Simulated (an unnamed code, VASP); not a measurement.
**Two plane-wave programs on TaF4**

```
Ta F
1.0
     5.60140    0.00000    0.00000
     0.00000   10.79645    0.00000
     0.00000    0.00000    2.85762
Ta F
2 8
Direct
  0.00000 0.00000 0.00000
  0.50000 0.50000 0.00000
  0.77595 0.40141 0.00000
  0.27595 0.09859 0.00000
  0.65557 0.61729 0.50000
  0.84443 0.11729 0.50000
  0.15557 0.88271 0.50000
  0.34443 0.38271 0.50000
  0.72405 0.90141 0.00000
  0.22405 0.59859 0.00000
```

Change from the starting cell: species swapped into the VF4 type (Pbam, No. 55).

Alike in both runs: functional PBE; k mesh 6 × 4 × 10; occupations gaussian, width 0.1 eV; no spin polarisation.

The unnamed code relaxed the structure, and its values are those at the end. VASP's run is a single point on that final structure, the one shown.

```csv
,VASP,unnamed code
version,VASP 6.6.1,unnamed code
potentials or method,"VASP PAW PBE potentials, release 64 (Ta_pv, F)","scalar-relativistic, plane waves, PAW"
plane-wave cutoff (eV),520,420
valence electrons in the cell,78,82
```

```csv
,VASP,unnamed code,unnamed code less VASP
gap on the k mesh at the Fermi level (eV),none,none,-
pressure (GPa),0.5,0.0,-0.48
rms of the force components (eV/Å),0.080,0.001,-0.0794
```

A gap of «none» marks a metal or a gap that the smearing closes. With one functional, cell and mesh, what is left measures potentials, basis and numerics. VASP's potentials hold 78 valence electrons a cell and the unnamed code's 82, so a difference there can come from the potentials and not from the codes.

Spin-orbit coupling is off throughout.

Time and hardware:

|  | unnamed code | VASP |
| --- | --- | --- |
| wall time | 68 s | not given |
| run on | 1 thread | 1 core |
| processor | Arm Neoverse V2 | virtual AMD Turin |
| launch command | `dft run input.yaml --threads 1 --pin off --max-ram 2560MiB --backend cpu --events-out ev --progress --plain --runs-dir out` | `mpirun -np 1 vasp_std > vasp.out` |

Each run was timed once on a shared host, so it is rough. The unnamed code's time covers its whole relaxation, of 2 steps. The unnamed code was a development build. These times show the scale of the cost.
